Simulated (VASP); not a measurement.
Wanted: the native input for a VASP 6.6.1 run.

```yaml
Task: single point
Functional: PBE
Potentials_or_basis: VASP PAW PBE potentials, release 64 (Ti_sv, Te)
Cutoff: 520 eV
k_mesh: 13 × 13 × 7
Occupations: fermi-dirac, width 0.03 eV
Spin: no spin polarisation
Dipole_correction: no
Further_INCAR_settings: ALGO = Normal; EDIFF = 1e-07; NBANDS = 19
```

The structure of TiTe2 lies in POSCAR:

```
TiTe2
1.0
    3.7770008876      0.0000000000      0.0000000000
   -1.8885004438      3.2709787188      0.0000000000
    0.0000000000      0.0000000000      6.4980000000
Ti Te
1 2
Direct
    0.0000000000      0.0000000000      0.0000000000
    0.6666666667      0.3333333333      0.2628000000
    0.3333333333      0.6666666667      0.7372000000
```

One way to write it, as run:

INCAR

```
ALGO     = Normal         # electronic algorithm
EDIFF    = 1E-7           # SCF threshold, eV
ENCUT    = 520            # plane-wave cutoff, eV
GGA      = PE             # functional
ISIF     = 2              # what is computed and relaxed
ISMEAR   = -1             # smearing method
LASPH    = T              # aspherical terms in the spheres
LCHARG   = F              # write CHGCAR
LREAL    = F              # projectors in reciprocal space
LWAVE    = F              # write WAVECAR
NBANDS   = 19             # bands
NELM     = 80             # most SCF steps
PREC     = Accurate       # precision mode
SIGMA    = 0.03           # smearing width, eV
```

KPOINTS

```
k-points
0
Gamma
  13 13 7
```

Potentials or basis: VASP PAW PBE potentials, release 64 (Ti_sv, Te).

Run with:

```sh
$ cat potpaw_PBE.64/Ti_sv/POTCAR potpaw_PBE.64/Te/POTCAR > POTCAR
$ mpirun -np 1 vasp_std > vasp.out
```

It gave:

```json
{
 "Pressure": "0.9 GPa",
 "Largest force": "0.042 eV/Å",
 "Band gap on the k mesh": "zero (bands 12 and 13 overlap by 0.65 eV)"
}
```

Caveat: spin-orbit coupling is left out, which moves the levels of the heavy elements; this functional lacks dispersion, which binds layers or chains, so the pressure and a relaxed spacing across them are unreliable.

It took 2.1 min on 1 thread of Intel(R) Xeon(R) Platinum 8488C (Sapphire Rapids), on a shared host, peak memory 0.32 GiB.
